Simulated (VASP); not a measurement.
# InTe4 (P3m1) in VASP: single point with PBE

Aim: the single point of InTe4 with PBE.

All numbers are computed with VASP 6.6.1; they aren't measurements. Logs are shortened: lines on timing, memory, paths and dates and some standing lists are left out, and cuts for length are marked.

## 1. The cell of the first run

The structure is trigonal, space group P3m1 (No. 156). Conventional cell: a = 6.328 Å, b = 6.328 Å, c = 6.481 Å, α = 90.00°, β = 90.00°, γ = 120.00°. Within 4.0 Å of In (site symmetry 3m) lie 8 Te at 3.02 to 3.96 Å. Within 4.1 Å of Te (site symmetry m) lie 6 Te at 3.11 to 3.23 Å and 2 In at 3.96 Å. Te (site symmetry 3m) has 2 In at 3.02 to 3.46 Å and 6 Te at 3.23 Å within 4.0 Å.

The cell was generated, and may not be a known phase.

## 2. Single point, PBE

File INCAR:

```
  PREC = Accurate
  ENCUT = 500
  EDIFF = 1E-6
  ISMEAR = 0
  SIGMA = 0.2
  LREAL = F
  LASPH = T
  NELM = 120
  ALGO = Normal
  ISIF = 2
  LWAVE = F
  LCHARG = F
  GGA = PE
  NBANDS = 26
  GGA_COMPAT = F
```

File KPOINTS:

```
Automatic mesh
0
Gamma
  3 3 3
```

File POSCAR:

```
InTe4
1.0
    6.3281435251      0.0000000000      0.0000000000
   -3.1640717625      5.4803330515      0.0000000000
    0.0000000000      0.0000000000      6.4810496096
In Te
1 4
Direct
    0.0000000000      0.0000000000      0.4577812123
    0.5029173340      0.4970826660      0.8247900115
    0.5029173340      0.0058346680      0.8247900115
    0.9941653320      0.4970826660      0.8247900115
    0.0000000000      0.0000000000     -0.0765684967
```

Potentials or basis: VASP PAW PBE potentials, release 64 (In_d, Te).

Run with:

```bash
> cat potpaw_PBE.64/In_d/POTCAR potpaw_PBE.64/Te/POTCAR > POTCAR
> mpirun -np 1 vasp_std > vasp.out
```

OUTCAR:

```text
PREC = Accurate
   ENCUT = 500
   EDIFF = 1E-6
   ISMEAR = 0
   LREAL = F
   LASPH = T
   NELM = 120
   ISIF = 2
   GGA = PE

 ion  position               nearest neighbor table
   1  0.000  0.000  0.458-   5 3.02   5 3.46
   2  0.503  0.497  0.825-   3 3.11   4 3.11   3 3.22   4 3.22   5 3.23   5 3.23
   3  0.503  0.006  0.825-   2 3.11   4 3.11   2 3.22   4 3.22   5 3.23   5 3.23
   4  0.994  0.497  0.825-   3 3.11   2 3.11   3 3.22   2 3.22   5 3.23   5 3.23
   5  0.000  0.000  0.923-   1 3.02   4 3.23   4 3.23   2 3.23   2 3.23   3 3.23   3 3.23   1 3.46

  LATTYP: Found a hexagonal cell.
 ALAT       =     6.3281435251
 C/A-ratio  =     1.0241628661

  Lattice vectors:

 A1 = (   6.3281435251,   0.0000000000,   0.0000000000)
 A2 = (  -3.1640717625,   5.4803330515,   0.0000000000)
 A3 = (   0.0000000000,   0.0000000000,   6.4810496096)

Analysis of symmetry for initial positions (statically):
=====================================================================
 Subroutine PRICEL returns:
 Original cell was already a primitive cell.

 Routine SETGRP: Setting up the symmetry group for a
 hexagonal supercell.

 Subroutine GETGRP returns: Found  6 space group operations
 (whereof  6 operations were pure point group operations)
 out of a pool of 24 trial point group operations.

The static configuration has the point symmetry C_3v.

Analysis of symmetry for dynamics (positions and initial velocities):
=====================================================================
 Subroutine PRICEL returns:
 Original cell was already a primitive cell.

 Routine SETGRP: Setting up the symmetry group for a
 hexagonal supercell.

 Subroutine GETGRP returns: Found  6 space group operations
 (whereof  6 operations were pure point group operations)
 out of a pool of 24 trial point group operations.

The dynamic configuration has the point symmetry C_3v.

 Subroutine INISYM returns: Found  6 space group operations
 (whereof  6 operations are pure point group operations),
 and found     1 'primitive' translations

----------------------------------------------------------------------------------------

                                     Primitive cell

  volume of cell :     224.7650

  direct lattice vectors                    reciprocal lattice vectors
     6.328143525  0.000000000  0.000000000     0.158024229  0.091235331  0.000000000
    -3.164071762  5.480333051  0.000000000     0.000000000  0.182470662  0.000000000
     0.000000000  0.000000000  6.481049610     0.000000000  0.000000000  0.154295995

  length of vectors
     6.328143525  6.328143525  6.481049610     0.182470662  0.182470662  0.154295995

  position of ions in fractional coordinates (direct lattice)
     0.000000000  0.000000000  0.457781212
     0.502917334  0.497082666  0.824790011
     0.502917334  0.005834668  0.824790011
     0.994165332  0.497082666  0.824790011
     0.000000000  0.000000000  0.923431503

  ion indices of the primitive-cell ions
   primitive index   ion index
                 1           1
                 2           2
                 3           3
                 4           4
                 5           5

----------------------------------------------------------------------------------------

 KPOINTS: Automatic mesh

Automatic generation of k-mesh.
 Grid dimensions read from file:
 generate k-points for:    3    3    3

 Generating k-lattice:

  Cartesian coordinates                     Fractional coordinates (reciprocal lattice)
     0.052674743  0.030411777  0.000000000     0.333333333 -0.000000000  0.000000000
     0.000000000  0.060823554  0.000000000     0.000000000  0.333333333  0.000000000
     0.000000000  0.000000000  0.051431998     0.000000000  0.000000000  0.333333333

  Length of vectors
     0.060823554  0.060823554  0.051431998

  Shift w.r.t. Gamma in fractional coordinates (k-lattice)
     0.000000000  0.000000000  0.000000000

 Subroutine IBZKPT returns following result:
 ===========================================

 Found      7 irreducible k-points:

 Following reciprocal coordinates:
            Coordinates               Weight
  0.000000  0.000000  0.000000      1.000000
  0.333333 -0.000000  0.000000      6.000000
  0.333333  0.333333  0.000000      2.000000
  0.000000  0.000000  0.333333      2.000000
  0.333333 -0.000000  0.333333      6.000000
  0.000000  0.333333  0.333333      6.000000
  0.333333  0.333333  0.333333      4.000000
   k-points           NKPTS =      7   k-points in BZ     NKDIM =      7   number of bands    NBANDS=     26
   number of dos      NEDOS =    301   number of ions     NIONS =      5
   total plane-waves  NPLWV = 110592
   dimension x,y,z NGX =    48 NGY =   48 NGZ =   48
   dimension x,y,z NGXF=    96 NGYF=   96 NGZF=   96
   ions per type =               1   4
   NGX,Y,Z   is equivalent  to a cutoff of  12.61, 12.61, 12.31 a.u.
   NGXF,Y,Z  is equivalent  to a cutoff of  25.22, 25.22, 24.63 a.u.
 SYSTEM =  unknown system
   PREC   = accura    normal or accurate (medium, high low for compatibility)
   ISTART =      0    job   : 0-new  1-cont  2-samecut
   ICHARG =      2    charge: 1-file 2-atom 10-const
   ISPIN  =      1    spin polarized calculation?
   LNONCOLLINEAR =      F non collinear calculations
   LSORBIT =      F    spin-orbit coupling
   LASPH  =      T    aspherical Exc in radial PAW
   ENCUT  =  500.0 eV  36.75 Ry    6.06 a.u.  11.54 11.54 11.82*2*pi/ulx,y,z
   NELM   =    120;   NELMIN=  2; NELMDL= -5     # of ELM steps
   EDIFF  = 0.1E-05   stopping-criterion for ELM
   LREAL  =      F    real-space projection
   EDIFFG = 0.1E-04   stopping-criterion for IOM
   NSW    =      0    number of steps for IOM
   IBRION =     -1    ionic relax: 0-MD 1-quasi-New 2-CG
   NFREE  =      0    steps in history (QN), initial steepest desc. (CG)
   ISIF   =      2    stress and relaxation
   ISYM   =      2    0-nonsym 1-usesym 2-fastsym
   POTIM  = 0.5000    time-step for ionic-motion
   TEBEG  =    0.0;   TEEND  =   0.0 temperature during run
   PSTRESS=    0.0 pullay stress
   NELECT =      37.0000    total number of electrons
   NUPDOWN=      -1.0000    fix difference up-down
   EMIN   =  10.00;   EMAX   =-10.00  energy-range for DOS
   EFERMI =   0.00;   METHOD = LEGACY
   ISMEAR =     0;   SIGMA  =   0.20  broadening in eV -4-tet -1-fermi 0-gaus
   EFERMI_NEDOS =   21; number of points for ismear=-14 and -15
   IALGO  =     38    algorithm
   IMIX   =      4    mixing-type and parameters
     AMIX     =   0.40;   BMIX     =  1.00
     AMIX_MAG =   1.60;   BMIX_MAG =  1.00
  volume/ion in A,a.u.               =      44.95       303.36
  Fermi-wavevector in a.u.,A,eV,Ry     =   0.897221  1.695501 10.952753  0.805005
  Thomas-Fermi vector in A             =   2.019777
   LORBIT       =      0    0 simple, 1 ext, 2 COOP (PROOUT), +10 PAW based schemes
   GGA     = PE    functional components
   LHFCALC =     F    Hartree Fock is set to
   AEXX    =    0.0000 exact exchange contribution
   IVDW    =     0    specifies the selected vdW correction
   LEPSILON=     F    determine dielectric tensor
   LRPA    =     F    only Hartree local field effects (RPA)
 non-spin polarized calculation
 Gauss-broadening in eV      SIGMA  =   0.20
  energy-cutoff  :      500.00
  volume of cell :      224.76
 maximum number of plane-waves:      5747
 NGX is ok and might be reduce to    48

 number of electron      36.9999991 magnetization

 Free energy of the ion-electron system (eV)
  ---------------------------------------------------
  ext. energy  EPLUGINS =         0.00000000
  ---------------------------------------------------
  free energy    TOTEN  =       -13.94216500 eV

  energy without entropy =      -13.89696587  energy(sigma->0) =      -13.91956544

 E-fermi :   2.6857     XC(G=0):  -7.4343

 val. band max:        2.5684519140   @ k =   0.0000   0.0000   0.0000
 cond. band min:       2.8910299493   @ k =   0.3333   0.3333   0.0000
 fundamental gap:      0.3225780353
 Fermi energy:         2.6857439916

 k-point     1 :       0.0000    0.0000    0.0000
  band No.  band energies     occupation
      1     -11.3553      2.00000
      2     -11.3553      2.00000
      3     -11.3231      2.00000
      4     -11.2851      2.00000
      5     -11.2851      2.00000
      6     -10.0561      2.00000
[... 18 lines left out ...]
     25       7.0655      0.00000
     26       7.9057      0.00000

 k-point     2 :       0.3333   -0.0000    0.0000
  band No.  band energies     occupation
      1     -11.3553      2.00000
      2     -11.3548      2.00000
      3     -11.3188      2.00000
      4     -11.2863      2.00000
      5     -11.2853      2.00000
      6      -9.5518      2.00000
[... 18 lines left out ...]
     25       7.8006      0.00000
     26       8.0959      0.00000

 k-point     3 :       0.3333    0.3333    0.0000
  band No.  band energies     occupation
      1     -11.3549      2.00000
      2     -11.3549      2.00000
      3     -11.3170      2.00000
      4     -11.2862      2.00000
      5     -11.2861      2.00000
      6      -8.6767      2.00000
[... 18 lines left out ...]
     25       8.0713      0.00000
     26       8.1284      0.00000

 k-point     4 :       0.0000    0.0000    0.3333
  band No.  band energies     occupation
      1     -11.3553      2.00000
      2     -11.3553      2.00000
      3     -11.3063      2.00000
      4     -11.2856      2.00000
      5     -11.2856      2.00000
      6     -10.0632      2.00000
[... 18 lines left out ...]
     25       7.2179      0.00000
     26       7.5415      0.00000

 k-point     5 :       0.3333   -0.0000    0.3333
  band No.  band energies     occupation
      1     -11.3552      2.00000
      2     -11.3548      2.00000
      3     -11.3042      2.00000
      4     -11.2871      2.00000
      5     -11.2859      2.00000
      6      -9.5554      2.00000
[... 18 lines left out ...]
     25       6.4032      0.00000
     26       8.0903      0.00000

 k-point     6 :       0.0000    0.3333    0.3333
  band No.  band energies     occupation
      1     -11.3552      2.00000
      2     -11.3548      2.00000
      3     -11.3042      2.00000
      4     -11.2871      2.00000
      5     -11.2859      2.00000
      6      -9.5554      2.00000
[... 18 lines left out ...]
     25       6.4055      0.00000
     26       8.0533      0.00000

 k-point     7 :       0.3333    0.3333    0.3333
  band No.  band energies     occupation
      1     -11.3549      2.00000
      2     -11.3549      2.00000
      3     -11.3033      2.00000
      4     -11.2870      2.00000
      5     -11.2868      2.00000
      6      -8.6733      2.00000
[... 18 lines left out ...]
     25       6.4678      0.00000
     26       8.1652      0.00000

------------------------ aborting loop because EDIFF is reached ----------------------------------------

  FORCE on cell =-STRESS in cart. coord.  units (eV):
  Direction    XX          YY          ZZ          XY          YZ          ZX
  --------------------------------------------------------------------------------------
  -------------------------------------------------------------------------------------
  Total        0.8176846      0.8176846      0.8871025      0.0000000      0.0000000     -0.0000000
  in kB        5.8286476      5.8286476      6.3234742      0.0000000      0.0000000     -0.0000000
  external PRESSURE =       5.9935898 kB  Pullay stress =       0.0000000 kB

 VOLUME and BASIS-vectors are now :
 -----------------------------------------------------------------------------
  energy-cutoff  :      500.00
  volume of cell :      224.76
      direct lattice vectors                 reciprocal lattice vectors
     6.328143525  0.000000000  0.000000000     0.158024229  0.091235331  0.000000000
    -3.164071762  5.480333051  0.000000000     0.000000000  0.182470662  0.000000000
     0.000000000  0.000000000  6.481049610     0.000000000  0.000000000  0.154295995

 POSITION                                       TOTAL-FORCE (eV/Angst)
 -----------------------------------------------------------------------------------
      0.00000      0.00000      2.96690         0.000000      0.000000     -0.040395
      1.60973      2.72418      5.34550        -0.027501      0.015878      0.007596
      3.16407      0.03198      5.34550        -0.000000     -0.031755      0.007596
      4.71842      2.72418      5.34550         0.027501      0.015878      0.007596
      0.00000      0.00000      5.98481         0.000000     -0.000000      0.017607
 -----------------------------------------------------------------------------------
    total drift:                                0.000000     -0.000000      0.000234

  FREE ENERGIE OF THE ION-ELECTRON SYSTEM (eV)
  ---------------------------------------------------
  free  energy   TOTEN  =       -13.9421650022 eV

  energy  without entropy=      -13.8969658749  energy(sigma->0) =      -13.91956544
```

Wall time 51 s (1 thread of Intel Xeon 8481C, shared host); peak memory 0.32 GiB.

What came out:

- Free energy: -13.9422 eV
- Pressure: 0.6 GPa
- Largest force: 0.040 eV/Å
- Band gap on the k mesh: zero (an odd number of electrons rules out a gap without spin polarisation)

Forces in eV/Å, atoms in the order of the input:
```
In   0.000  0.000 -0.040
Te  -0.028  0.016  0.008
Te   0.000 -0.032  0.008
Te   0.028  0.016  0.008
Te   0.000  0.000  0.018
```

Caveat: the k points lie up to 0.38 Å⁻¹ apart, too coarse for converged energies and pressures of a metal; spin-orbit coupling is left out, which moves the levels of the heavy elements; an odd number of electrons without spin polarisation forces a metal; a magnetic or distorted state may lie lower.

The gap in the log of VASP goes by the Fermi energy; the results here count the filled bands.